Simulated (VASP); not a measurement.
# MgO (Fm-3m) in VASP: a series of runs, part 2 of 2

VASP 6.6.1. Earlier steps stand in the parts before.

## Step 3: Relaxation of cell and atoms, PBEsol

This run uses another cell than the first one, of 9.39 Å³/atom.

File INCAR:

```
SYSTEM = MgO
ALGO     = Normal         ! electronic algorithm
EDIFF    = 1E-7           ! SCF threshold, eV
EDIFFG   = -0.002         ! ionic threshold
ENCUT    = 600            ! plane-wave cutoff, eV
GGA      = PS             ! functional
GGA_COMPAT= .False.      
IBRION   = 2              ! ionic algorithm
ISIF     = 3              ! what is computed and relaxed
ISMEAR   = 0              ! smearing method
LASPH    = .True.         ! aspherical terms in the spheres
LCHARG   = .False.        ! write CHGCAR
LREAL    = .False.        ! projectors in reciprocal space
LWAVE    = .False.        ! write WAVECAR
NELM     = 120            ! most SCF steps
NELMIN   = 4            
NSW      = 100            ! ionic steps
PREC     = Accurate       ! precision mode
SIGMA    = 0.02           ! smearing width, eV
```

File KPOINTS:

```
k-points
0
Gamma
  10 10 10
  0 0 0
```

File POSCAR:

```
MgO
1.0
    0.0000000000      2.1100000000      2.1100000000
    2.1100000000      0.0000000000      2.1100000000
    2.1100000000      2.1100000000      0.0000000000
Mg O
1 1
Direct
    0.0000000000      0.0000000000      0.0000000000
    0.5000000000      0.5000000000      0.5000000000
```

Potentials or basis: VASP PAW PBE potentials, release 64 (Mg, O).

Launch:

```console
> cat potpaw_PBE.64/Mg/POTCAR potpaw_PBE.64/O/POTCAR > POTCAR
> mpirun -np 1 vasp_std > vasp.out
```

OUTCAR:

```text
SYSTEM = MgO
   EDIFF = 1E-7
   EDIFFG = -0.002
   ENCUT = 600
   GGA = PS
   IBRION = 2
   ISIF = 3
   ISMEAR = 0
   LASPH = .True.
   LREAL = .False.
   NELM = 120
   NELMIN = 4
   NSW = 100
   PREC = Accurate

 ion  position               nearest neighbor table
   1  0.000  0.000  0.000-   2 2.11   2 2.11   2 2.11   2 2.11   2 2.11   2 2.11
   2  0.500  0.500  0.500-   1 2.11   1 2.11   1 2.11   1 2.11   1 2.11   1 2.11

  LATTYP: Found a face centered cubic cell.
 ALAT       =     4.2200000000

  Lattice vectors:

 A1 = (   0.0000000000,   2.1100000000,   2.1100000000)
 A2 = (   2.1100000000,   0.0000000000,   2.1100000000)
 A3 = (   2.1100000000,   2.1100000000,   0.0000000000)

Analysis of symmetry for initial positions (statically):
=====================================================================
 Subroutine PRICEL returns:
 Original cell was already a primitive cell.

 Routine SETGRP: Setting up the symmetry group for a
 face centered cubic supercell.

 Subroutine GETGRP returns: Found 48 space group operations
 (whereof 48 operations were pure point group operations)
 out of a pool of 48 trial point group operations.

The static configuration has the point symmetry O_h .

Analysis of symmetry for dynamics (positions and initial velocities):
=====================================================================
 Subroutine PRICEL returns:
 Original cell was already a primitive cell.

 Routine SETGRP: Setting up the symmetry group for a
 face centered cubic supercell.

 Subroutine GETGRP returns: Found 48 space group operations
 (whereof 48 operations were pure point group operations)
 out of a pool of 48 trial point group operations.

The dynamic configuration has the point symmetry O_h .

 Subroutine INISYM returns: Found 48 space group operations
 (whereof 48 operations are pure point group operations),
 and found     1 'primitive' translations

[... 131 lines left out ...]
   NGX = 11   NGY = 11   NGZ = 11

--------------------------------------- Ionic step        1  -------------------------------------------

 number of electron       8.0000005 magnetization

 Free energy of the ion-electron system (eV)
  ---------------------------------------------------
  ext. energy  EPLUGINS =         0.00000000
  ---------------------------------------------------
  free energy    TOTEN  =       -12.51507529 eV

  energy without entropy =      -12.51507529  energy(sigma->0) =      -12.51507529

------------------------ aborting loop because EDIFF is reached ----------------------------------------

  FORCE on cell =-STRESS in cart. coord.  units (eV):
  Direction    XX          YY          ZZ          XY          YZ          ZX
  --------------------------------------------------------------------------------------
  -------------------------------------------------------------------------------------
  Total       -0.1604196     -0.1604196     -0.1604196      0.0000000      0.0000000     -0.0000000
  in kB      -13.6801460    -13.6801460    -13.6801460      0.0000000      0.0000000     -0.0000000
  external PRESSURE =     -13.6801460 kB  Pullay stress =       0.0000000 kB
[... 59 lines left out ...]
--------------------------------------- Ionic step        3  -------------------------------------------

 number of electron       8.0000005 magnetization

 Free energy of the ion-electron system (eV)
  ---------------------------------------------------
  ext. energy  EPLUGINS =         0.00000000
  ---------------------------------------------------
  free energy    TOTEN  =       -12.51577536 eV

  energy without entropy =      -12.51577536  energy(sigma->0) =      -12.51577536

 E-fermi :   3.2765     XC(G=0): -11.3247

 val. band max:        3.0882055830   @ k =   0.0000   0.0000   0.0000
 cond. band min:       7.7534115273   @ k =   0.0000   0.0000   0.0000
 fundamental gap:      4.6652059443
 Fermi energy:         3.2764888182

 k-point     1 :       0.0000    0.0000    0.0000
  band No.  band energies     occupation
      1     -14.1326      2.00000
      2       3.0882      2.00000
      3       3.0882      2.00000
      4       3.0882      2.00000
      5       7.7534      0.00000
      6      18.7395      0.00000
      7      18.7395      0.00000
      8      18.7395      0.00000
[... 243 lines left out ...]
 k-point    24 :       0.4000    0.3000    0.0000
  band No.  band energies     occupation
      1     -12.8600      2.00000
      2      -0.5488      2.00000
      3       1.7606      2.00000
      4       1.9851      2.00000
      5      12.5825      0.00000
      6      13.1079      0.00000
      7      16.6010      0.00000
      8      21.1732      0.00000

 [... further k-points ...]

------------------------ aborting loop because EDIFF is reached ----------------------------------------

  FORCE on cell =-STRESS in cart. coord.  units (eV):
  Direction    XX          YY          ZZ          XY          YZ          ZX
  --------------------------------------------------------------------------------------
  -------------------------------------------------------------------------------------
  Total        0.0004382      0.0004382      0.0004382      0.0000000      0.0000000      0.0000000
  in kB        0.0376973      0.0376973      0.0376973      0.0000000      0.0000000      0.0000000
  external PRESSURE =       0.0376973 kB  Pullay stress =       0.0000000 kB
[... 17 lines left out ...]
  FREE ENERGIE OF THE ION-ELECTRON SYSTEM (eV)
  ---------------------------------------------------
  free  energy   TOTEN  =       -12.5157753627 eV

  energy  without entropy=      -12.5157753627  energy(sigma->0) =      -12.51577536

 reached required accuracy - stopping structural energy minimisation
```

OSZICAR:

```text
N       E                     dE             d eps       ncg     rms          rms(c)
DAV:   1     0.161196824926E+02    0.16120E+02   -0.53805E+03   840   0.102E+03
DAV:   2    -0.134532926360E+02   -0.29573E+02   -0.28140E+02   944   0.150E+02
DAV:   3    -0.138973212704E+02   -0.44403E+00   -0.44403E+00   936   0.204E+01
[... 21 lines left out ...]
DAV:   2    -0.125157811729E+02    0.46535E-03   -0.33543E-03   752   0.429E-01    0.158E-02
DAV:   3    -0.125157783946E+02    0.27782E-05   -0.27846E-05   816   0.655E-02    0.976E-03
DAV:   4    -0.125157755838E+02    0.28108E-05   -0.24660E-06   800   0.166E-02    0.217E-03
DAV:   5    -0.125157753422E+02    0.24162E-06   -0.28746E-07   632   0.425E-03    0.502E-04
DAV:   6    -0.125157753627E+02   -0.20503E-07   -0.46531E-09   408   0.697E-04
   3 F= -.12515775E+02 E0= -.12515775E+02  d E =-.700072E-03
```

CONTCAR:

```text
MgO
   1.00000000000000
     0.0000000000000000    2.1038941813118832    2.1038941813118832
     2.1038941813118832    0.0000000000000000    2.1038941813118832
     2.1038941813118832    2.1038941813118832   -0.0000000000000000
  Mg              O
     1     1
Direct
     0.0000000000000000    0.0000000000000000    0.0000000000000000
     0.5000000000000000    0.5000000000000000    0.5000000000000000

  0.00000000E+00  0.00000000E+00  0.00000000E+00
  0.00000000E+00  0.00000000E+00  0.00000000E+00
```

It took 22 s on 1 thread of AMD EPYC (Zen 3), shared host; peak memory 0.12 GiB.

What came out:

| Item | Value |
| --- | --- |
| Free energy | -12.5158 eV |
| Relaxed volume | 9.31 Å³/atom |
| Relaxed cell | a = 2.975 Å, b = 2.975 Å, c = 2.975 Å, α = 60.00°, β = 60.00°, γ = 60.00° |
| Space group after relaxing (to 0.1 Å) | Fm-3m (No. 225) |
| Energy gained by relaxing | 0.4 meV/atom |
| Ionic steps | 3 |
| Pressure after relaxing | 0.0 GPa |
| Band gap on the k mesh | 4.67 eV |

Step by step:
```
step  energy change (eV)  largest force (eV/Å)  pressure (GPa)  volume (Å³)
   1              0.0000                0.0000           -1.37        18.79
   2             -0.0006                0.0000            0.48        18.57
   3             -0.0007                0.0000            0.00        18.63
```

Final structure:
```xyz
2
Lattice="0.0000 2.1039 2.1039 2.1039 0.0000 2.1039 2.1039 2.1039 0.0000" Properties=species:S:1:pos:R:3 pbc="T T T"
Mg    0.0000    0.0000    0.0000
O     2.1039    2.1039    2.1039
```

Caveat: the PAW data sets were made with another functional, which shifts forces and pressure a little.
